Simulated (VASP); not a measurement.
# MgO (Amm2) in VASP: notebook

MgO is run at these levels: PBEsol; tasks: single point.

Everything below comes from runs of VASP 6.6.1. Logs are shortened: lines on timing, memory, paths and dates and some standing lists are left out, and cuts for length are marked.

## Step 1: The cell of the first run

It takes space group Amm2 (No. 38, orthorhombic). The conventional cell has a = 4.214 Å, b = 5.960 Å, c = 5.960 Å, α = 90.00°, β = 90.00°, γ = 90.00°. Mg (site symmetry mm2) has 4 O at 1.74 to 2.19 Å and 1 Mg at 2.38 Å within 2.4 Å. Within 2.8 Å of Mg (site symmetry mm2) lie 6 O at 2.11 Å and 1 Mg at 2.38 Å. Mg (site symmetry m) has 6 O at 2.11 Å and 2 Mg at 2.73 Å within 2.8 Å. Within 2.3 Å of O (site symmetry m) lie 5 Mg at 1.74 to 2.11 Å. O (site symmetry mm2) has 6 Mg at 2.11 to 2.19 Å within 2.8 Å. Within 2.8 Å of O (site symmetry mm2) lie 6 Mg at 2.11 Å.

## Step 2: Single point, PBEsol (atom 1 (Mg) moved -0.600 Å towards its neighbour atom 2 (Mg) at 2.980 Å)

Input file INCAR:

```
PREC = Accurate
ENCUT = 520
EDIFF = 1E-6
ISMEAR = 0
SIGMA = 0.05
LREAL = False
LASPH = True
NELM = 100
ALGO = Normal
ISIF = 2
LWAVE = False
LCHARG = False
GGA = PS
NBANDS = 26
```

Input file KPOINTS:

```
Automatic mesh
0
Gamma
  6 6 6
```

Input file POSCAR:

```
MgO
1.0
    4.2142114404      0.0000000000      0.0000000000
    0.0000000000     -4.2142114404      0.0000000000
    0.0000000000      0.0000000000     -4.2142114404
Mg O
4 4
Direct
    0.1006746042      0.1006746042      0.0000000000
    0.5000000000      0.5000000000      0.0000000000
    0.5000000000      0.0000000000      0.5000000000
    0.0000000000      0.5000000000      0.5000000000
    0.5000000000      0.0000000000      0.0000000000
    0.0000000000      0.5000000000      0.0000000000
    0.0000000000      0.0000000000      0.5000000000
    0.5000000000      0.5000000000      0.5000000000
```

Potentials or basis: VASP PAW PBE potentials, release 64 (Mg, O).

Run with:

```sh
$ cat potpaw_PBE.64/Mg/POTCAR potpaw_PBE.64/O/POTCAR > POTCAR
$ mpirun -np 1 vasp_std > vasp.out
```

OUTCAR:

```text
PREC = Accurate
   ENCUT = 520
   EDIFF = 1E-6
   ISMEAR = 0
   LREAL = False
   LASPH = True
   NELM = 100
   ISIF = 2
   GGA = PS

 ion  position               nearest neighbor table
   1  0.101  0.101  0.000-   5 1.74   6 1.74   7 2.19   7 2.19   2 2.38   6 2.57   5 2.57   4 2.73
                             4 2.73   3 2.73   3 2.73   2 3.04   2 3.04   4 3.32   3 3.32   4 3.32
   2  0.500  0.500  0.000-   5 2.11   6 2.11   8 2.11   8 2.11   5 2.11   6 2.11   1 2.38   4 2.98
                             4 2.98   3 2.98   3 2.98   3 2.98   4 2.98   3 2.98   4 2.98   1 3.04
   3  0.500  0.000  0.500-   5 2.11   7 2.11   8 2.11   5 2.11   8 2.11   7 2.11   1 2.73   1 2.73
                             2 2.98   2 2.98   4 2.98   4 2.98   2 2.98   4 2.98   2 2.98   4 2.98
   4  0.000  0.500  0.500-   6 2.11   7 2.11   8 2.11   6 2.11   7 2.11   8 2.11   1 2.73   1 2.73
                             2 2.98   3 2.98   3 2.98   2 2.98   3 2.98   2 2.98   2 2.98   3 2.98
   5  0.500  0.000  0.000-   1 1.74   2 2.11   3 2.11   3 2.11   2 2.11   1 2.57
   6  0.000  0.500  0.000-   1 1.74   2 2.11   4 2.11   4 2.11   2 2.11   1 2.57
   7  0.000  0.000  0.500-   3 2.11   4 2.11   4 2.11   3 2.11   1 2.19   1 2.19
   8  0.500  0.500  0.500-   2 2.11   3 2.11   4 2.11   2 2.11   3 2.11   4 2.11

  LATTYP: Found a simple cubic cell.
 ALAT       =     4.2142114404

  Lattice vectors:

 A1 = (   4.2142114404,   0.0000000000,   0.0000000000)
 A2 = (   0.0000000000,  -4.2142114404,   0.0000000000)
 A3 = (   0.0000000000,   0.0000000000,  -4.2142114404)

Analysis of symmetry for initial positions (statically):
=====================================================================
 Subroutine PRICEL returns:
 Original cell was already a primitive cell.

 Routine SETGRP: Setting up the symmetry group for a
 simple cubic supercell.

 Subroutine GETGRP returns: Found  4 space group operations
 (whereof  4 operations were pure point group operations)
 out of a pool of 48 trial point group operations.

The static configuration has the point symmetry C_2v.

Analysis of symmetry for dynamics (positions and initial velocities):
=====================================================================
 Subroutine PRICEL returns:
 Original cell was already a primitive cell.

 Routine SETGRP: Setting up the symmetry group for a
 simple cubic supercell.

 Subroutine GETGRP returns: Found  4 space group operations
 (whereof  4 operations were pure point group operations)
 out of a pool of 48 trial point group operations.

The dynamic configuration has the point symmetry C_2v.

[... 118 lines left out ...]
   POTIM  = 0.5000    time-step for ionic-motion
   TEBEG  =    0.0;   TEEND  =   0.0 temperature during run
   PSTRESS=    0.0 pullay stress
   NELECT =      32.0000    total number of electrons
   NUPDOWN=      -1.0000    fix difference up-down
   EMIN   =  10.00;   EMAX   =-10.00  energy-range for DOS
   EFERMI =   0.00;   METHOD = LEGACY
   ISMEAR =     0;   SIGMA  =   0.05  broadening in eV -4-tet -1-fermi 0-gaus
   EFERMI_NEDOS =   21; number of points for ismear=-14 and -15
   IALGO  =     38    algorithm
   IMIX   =      4    mixing-type and parameters
     AMIX     =   0.40;   BMIX     =  1.00
     AMIX_MAG =   1.60;   BMIX_MAG =  1.00
  volume/ion in A,a.u.               =       9.36        63.13
  Fermi-wavevector in a.u.,A,eV,Ry     =   1.233318  2.330634 20.695468  1.521074
  Thomas-Fermi vector in A             =   2.368053
   LORBIT       =      0    0 simple, 1 ext, 2 COOP (PROOUT), +10 PAW based schemes
   GGA     = PS    functional components
   LHFCALC =     F    Hartree Fock is set to
   AEXX    =    0.0000 exact exchange contribution
   IVDW    =     0    specifies the selected vdW correction
   LEPSILON=     F    determine dielectric tensor
   LRPA    =     F    only Hartree local field effects (RPA)
 non-spin polarized calculation
 Gauss-broadening in eV      SIGMA  =   0.05
  energy-cutoff  :      520.00
  volume of cell :       74.84
 maximum number of plane-waves:      2040
   NGX = 15   NGY = 15   NGZ = 15

 number of electron      31.9999987 magnetization

 Free energy of the ion-electron system (eV)
  ---------------------------------------------------
  ext. energy  EPLUGINS =         0.00000000
  ---------------------------------------------------
  free energy    TOTEN  =       -47.94082019 eV

  energy without entropy =      -47.94082019  energy(sigma->0) =      -47.94082019

 E-fermi :   3.2856     XC(G=0): -11.2610

 val. band max:        3.0004335476   @ k =   0.0000   0.0000   0.0000
 cond. band min:       7.5422525429   @ k =   0.0000   0.0000   0.0000
 fundamental gap:      4.5418189953
 Fermi energy:         3.2856402907

 k-point     1 :       0.0000    0.0000    0.0000
  band No.  band energies     occupation
      1     -14.2376      2.00000
      2     -12.7804      2.00000
      3     -12.7584      2.00000
      4     -12.4245      2.00000
      5      -1.1578      2.00000
      6      -1.1386      2.00000
[... 685 lines left out ...]
     25      15.6873      0.00000
     26      16.4263      0.00000

 [... further k-points ...]

------------------------ aborting loop because EDIFF is reached ----------------------------------------

  FORCE on cell =-STRESS in cart. coord.  units (eV):
  Direction    XX          YY          ZZ          XY          YZ          ZX
  --------------------------------------------------------------------------------------
  -------------------------------------------------------------------------------------
  Total        7.3642348      7.3642348      0.2517015      1.6221640      0.0000000      0.0000000
  in kB      157.6482820    157.6482820      5.3882453     34.7261282      0.0000000      0.0000000
  external PRESSURE =     106.8949364 kB  Pullay stress =       0.0000000 kB

 VOLUME and BASIS-vectors are now :
 -----------------------------------------------------------------------------
  energy-cutoff  :      520.00
  volume of cell :       74.84
      direct lattice vectors                 reciprocal lattice vectors
     4.214211440  0.000000000  0.000000000     0.237292318  0.000000000  0.000000000
     0.000000000 -4.214211440  0.000000000     0.000000000 -0.237292318  0.000000000
     0.000000000  0.000000000 -4.214211440     0.000000000  0.000000000 -0.237292318

 POSITION                                       TOTAL-FORCE (eV/Angst)
 -----------------------------------------------------------------------------------
      0.42426     -0.42426      0.00000        -5.687048      5.687048      0.000000
      2.10711     -2.10711      0.00000         1.633854     -1.633854      0.000000
      2.10711      0.00000     -2.10711         0.998595      0.388317      0.000000
      0.00000     -2.10711     -2.10711        -0.388317     -0.998595      0.000000
      2.10711      0.00000      0.00000         3.087382      0.142201      0.000000
      0.00000     -2.10711      0.00000        -0.142201     -3.087382      0.000000
      0.00000      0.00000     -2.10711         0.663075     -0.663075      0.000000
      2.10711     -2.10711     -2.10711        -0.165341      0.165341      0.000000
 -----------------------------------------------------------------------------------
    total drift:                                0.000032     -0.000032      0.000000

  FREE ENERGIE OF THE ION-ELECTRON SYSTEM (eV)
  ---------------------------------------------------
  free  energy   TOTEN  =       -47.9408201949 eV

  energy  without entropy=      -47.9408201949  energy(sigma->0) =      -47.94082019
```

Run time: 68 s. Hardware: 1 thread of Intel Xeon Platinum 8375C at 2.90GHz (Ice Lake), shared host; peak memory 0.22 GiB.

Results:

```yaml
Free_energy: -47.9408 eV
Pressure: 10.7 GPa
Largest_force: 8.043 eV/Å
Band_gap_on_the_k_mesh: 4.54 eV
```

Forces on the atoms (eV/Å):
```
Mg  -5.687  5.687  0.000
Mg   1.634 -1.634  0.000
Mg   0.999  0.388  0.000
Mg  -0.388 -0.999  0.000
O    3.087  0.142  0.000
O   -0.142 -3.087  0.000
O    0.663 -0.663  0.000
O   -0.165  0.165  0.000
```

Stress tensor (GPa, compression positive):
```
15.76  3.47  0.00
 3.47 15.76  0.00
 0.00  0.00  0.54
```

Caveat: the cell differs from its parent crystal (atom 1 (Mg) moved -0.600 Å towards its neighbour atom 2 (Mg) at 2.980 Å); the stress differs along the axes, from 1 to 16 GPa; the PAW data sets were made with another functional, which shifts forces and pressure a little.

## Step 3: Single point, PBEsol (atom 1 (Mg) moved +0.450 Å towards its neighbour atom 2 (Mg) at 2.980 Å)

Input file INCAR:

```
SYSTEM = MgO
PREC = Accurate
ENCUT = 520
EDIFF = 1E-6
ISMEAR = 0
SIGMA = 0.05
LREAL = .False.
LASPH = .True.
NELM = 80
ALGO = Normal
ISIF = 2
LWAVE = .False.
LCHARG = .False.
GGA = PS
NBANDS = 26
```

Input file KPOINTS:

```
regular mesh
0
Gamma
  6 6 6
  0 0 0
```

Changes to POSCAR since step 2:

```diff
@@ -8,3 +8,3 @@
 Direct
-    0.1006746042      0.1006746042      0.0000000000
+   -0.0755059531     -0.0755059531      0.0000000000
     0.5000000000      0.5000000000      0.0000000000
```

Potentials or basis: VASP PAW PBE potentials, release 64 (Mg, O).

Run with:

```sh
$ cat potpaw_PBE.64/Mg/POTCAR potpaw_PBE.64/O/POTCAR > POTCAR
$ mpirun -np 1 vasp_std > vasp.out
```

It took 70 s on 1 thread of Intel Xeon Platinum 8375C at 2.90GHz (Ice Lake), shared host; peak memory 0.22 GiB.

Results (log left out):

```yaml
Free_energy: -48.9441 eV
Pressure: 5.7 GPa
Largest_force: 5.408 eV/Å
Band_gap_on_the_k_mesh: 4.58 eV
```

Forces in eV/Å, atoms in the order of the input:
```
Mg   3.824 -3.824  0.000
Mg  -1.037  1.037  0.000
Mg  -0.777 -0.270  0.000
Mg   0.270  0.777  0.000
O   -1.719  0.181  0.000
O   -0.181  1.719  0.000
O   -0.489  0.489  0.000
O    0.110 -0.110  0.000
```

Stress tensor (GPa, compression positive):
```
8.55 1.19 0.00
1.19 8.55 0.00
0.00 0.00 0.04
```

Levels at points of the mesh, in eV from the valence-band top:
| k point | band 12 | band 13 | band 14 | band 15 | band 16 | band 17 | band 18 | band 19 | band 20 | band 21 |
| --- | --- | --- | --- | --- | --- | --- | --- | --- | --- | --- |
| (0.00, 0.00, 0.00) | -1.30 | -1.29 | -0.06 | -0.01 | 0.00 | 4.59 | 8.77 | 8.86 | 9.10 | 9.68 |
| (0.50, 0.00, 0.00) | -1.72 | -0.84 | -0.83 | -0.67 | -0.65 | 7.71 | 8.06 | 10.37 | 10.97 | 11.30 |
| (0.00, 0.00, 0.50) | -1.67 | -0.88 | -0.72 | -0.71 | -0.69 | 7.94 | 7.97 | 10.52 | 10.64 | 11.49 |
| (0.50, 0.50, 0.00) | -1.74 | -0.86 | -0.65 | -0.61 | -0.50 | 8.89 | 9.31 | 9.38 | 9.65 | 10.85 |
| (0.00, 0.50, 0.50) | -1.85 | -0.76 | -0.73 | -0.65 | -0.46 | 9.11 | 9.12 | 9.47 | 9.55 | 11.17 |
| (0.50, 0.50, 0.50) | -0.74 | -0.62 | -0.58 | -0.51 | -0.43 | 7.54 | 7.72 | 7.78 | 7.88 | 12.03 |

Caveat: the cell differs from its parent crystal (atom 1 (Mg) moved +0.450 Å towards its neighbour atom 2 (Mg) at 2.980 Å); the stress differs along the axes, from 0 to 9 GPa; the PAW data sets were made with another functional, which shifts forces and pressure a little.

[end of part 1 of 2]
